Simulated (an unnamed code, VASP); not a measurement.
**One calculation of PbSe, two programs**

```
CELL_PARAMETERS angstrom
0.00000 3.05155 3.05155
3.05155 0.00000 3.05155
3.05155 3.05155 0.00000
ATOMIC_POSITIONS crystal
Pb 0.00000 0.00000 0.00000
Se 0.50000 0.50000 0.50000
```

Alike in both runs: functional PBEsol; k mesh 10 × 10 × 10; occupations gaussian, width 0.01 eV; no spin polarisation.

The unnamed code relaxed the structure, and its values are those at the end. VASP's run is a single point on that final structure, the one shown.

```csv
,VASP,unnamed code
version,VASP 6.6.1,unnamed code
potentials or method,"VASP PAW PBE potentials, release 64 (Pb_d, Se)","scalar-relativistic, plane waves, PAW"
plane-wave cutoff (eV),520,420
valence electrons in the cell,20,30
```

```tsv
	VASP	unnamed code	unnamed code less VASP
gap on the k mesh at the Fermi level (eV)	0.17	0.17	-0.003
least direct gap on the mesh (eV)	0.17	0.17	-0.003
pressure (GPa)	0.0	0.0	+0.01
```

VASP's potentials were made for PBE, not for PBEsol. VASP's potentials hold 20 valence electrons a cell and the unnamed code's 30, so a difference there can come from the potentials and not from the codes.

Neither program's run includes spin-orbit coupling.

Run times:

|  | unnamed code | VASP |
| --- | --- | --- |
| wall time | 8.8 s | not given |
| run on | 1 thread | 1 core |
| processor | Intel Xeon Platinum 8488C (Sapphire Rapids) | Intel Xeon 8259CL |
| launch command | `dft run input.yaml --threads 1 --pin off --max-ram 4096MiB --backend cpu --events-out ev --progress --plain --runs-dir out` | `mpirun -np 1 vasp_std > vasp.out` |

Each time is that of a single run on a host shared with other jobs, which can slow it. The unnamed code's time covers its whole relaxation, of 4 steps. The unnamed code was a development build. These times show the scale of the cost.
